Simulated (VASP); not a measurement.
Here is a VASP 6.6.1 calculation.

The input INCAR:

```
ALGO = Normal ; EDIFF = 1E-6
ENCUT = 520 ; GGA = PS
ISIF = 2 ; ISMEAR = -1
LASPH = T ; LCHARG = F
LREAL = Auto ; LWAVE = F
NBANDS = 345 ; NELM = 100
PREC = Accurate ; SIGMA = 0.05
```

KPOINTS

```
Automatic mesh
0
Gamma
  1 1 1
  0.5 0.5 0.5
```

The input POSCAR:

```
Ti3Sn5O16
1.0
    9.4364426274      0.0000000000      0.0000000000
    0.0000000000      9.4291165347      0.0000000000
    0.0000000000      0.0000000000      9.3224756592
Sn Ti O
15 9 48
Direct
    0.9961470000      0.9999270000      0.0039570000
    0.9978280000      0.9973340000      0.6614030000
    0.9971340000      0.4994630000      0.3325770000
    0.5059760000      0.9996330000      0.0045780000
    0.5023040000      0.9988910000      0.6623220000
    0.5042230000      0.5000930000      0.0014770000
    0.5051380000      0.5007640000      0.3332220000
    0.5027530000      0.5024590000      0.6641650000
    0.2464350000      0.2506280000      0.1679500000
    0.2477610000      0.2496020000      0.4981860000
    0.2490270000      0.2516720000      0.8330040000
    0.2463320000      0.7491340000      0.1685780000
    0.2473220000      0.7488010000      0.8312710000
    0.7538560000      0.2524400000      0.8335400000
    0.7537830000      0.7511250000      0.4983410000
    0.9972970000      0.9991070000      0.3347070000
    0.9915630000      0.5031320000      0.9948310000
    0.9886480000      0.4908260000      0.6710380000
    0.4881990000      0.9854010000      0.3318050000
    0.2419940000      0.7427380000      0.5057340000
    0.7530160000      0.2484100000      0.1731290000
    0.7431030000      0.2405680000      0.4869640000
    0.7548390000      0.7523550000      0.1648340000
    0.7476660000      0.7495170000      0.8386200000
    0.1524630000      0.1502690000      0.9999350000
    0.1424670000      0.1517910000      0.3335130000
    0.1538920000      0.1478480000      0.6657320000
    0.1442820000      0.6509060000      0.9993460000
    0.1547540000      0.6519760000      0.3424560000
    0.1495510000      0.6526200000      0.6562440000
    0.6605580000      0.1533240000      0.0093110000
    0.6562690000      0.1571680000      0.3315920000
    0.6588570000      0.1544280000      0.6563150000
    0.6581950000      0.6586290000      0.9992220000
    0.6627750000      0.6514750000      0.3231630000
    0.6554980000      0.6580270000      0.6756630000
    0.3505130000      0.3449620000      0.0009060000
    0.3444530000      0.3524190000      0.3331570000
    0.3500710000      0.3461940000      0.6651030000
    0.3483570000      0.8474160000      0.0009960000
    0.3498830000      0.8460230000      0.3398850000
    0.3442410000      0.8467340000      0.6565590000
    0.8498840000      0.3518870000      0.0086980000
    0.8426750000      0.3441010000      0.3327350000
    0.8507280000      0.3497860000      0.6602450000
    0.8416260000      0.8452630000      0.0000750000
    0.8524960000      0.8478960000      0.3223290000
    0.8447210000      0.8459060000      0.6747960000
    0.0937980000      0.4082400000      0.1575710000
    0.0919410000      0.4042460000      0.5094220000
    0.0904940000      0.4081040000      0.8322560000
    0.0958810000      0.9064120000      0.1759260000
    0.0966460000      0.8994060000      0.4877710000
    0.0953300000      0.9019280000      0.8335230000
    0.6035920000      0.3968960000      0.1666270000
    0.6049020000      0.3994560000      0.4995340000
    0.6000870000      0.4026470000      0.8326710000
    0.6013020000      0.8980940000      0.1772100000
    0.6002370000      0.9041950000      0.4890380000
    0.6038250000      0.8986320000      0.8333760000
    0.4035510000      0.0930030000      0.1781030000
    0.4064450000      0.0956250000      0.4875930000
    0.4075770000      0.0977300000      0.8334110000
    0.4034660000      0.5984220000      0.1668330000
    0.4027060000      0.6040040000      0.4984330000
    0.4006700000      0.5956360000      0.8334970000
    0.9004120000      0.1005720000      0.1755760000
    0.8977430000      0.0964640000      0.4895790000
    0.9047630000      0.1000300000      0.8325760000
    0.9023250000      0.6029960000      0.1578460000
    0.9034300000      0.5958380000      0.5071340000
    0.9011250000      0.5949540000      0.8332820000
```

Potentials or basis: VASP PAW PBE potentials, release 64 (Sn_d, Ti_sv, O).

The run is started by

```console
$ cat potpaw_PBE.64/Sn_d/POTCAR potpaw_PBE.64/Ti_sv/POTCAR potpaw_PBE.64/O/POTCAR > POTCAR
$ mpirun -np 1 vasp_std > vasp.out
```

(1) What does it give for the largest force?

(2) Predict the band gap on the k mesh.

(3) Estimate the pressure.

## Answers

(1) 0.088 eV/Å.

(2) 2.67 eV.

(3) 0.6 GPa.

Caveat: the k points lie up to 0.67 Å⁻¹ apart; the PAW data sets were made with another functional, which shifts forces and pressure a little; spin-orbit coupling is left out, which moves the levels of the heavy elements; a shifted mesh leaves out Γ, where band edges can lie.

A run of the PBEsol single point behind this (72 atoms in its input) took 17 min on one MPI rank of Intel Xeon 8481C. The host was shared with other jobs.
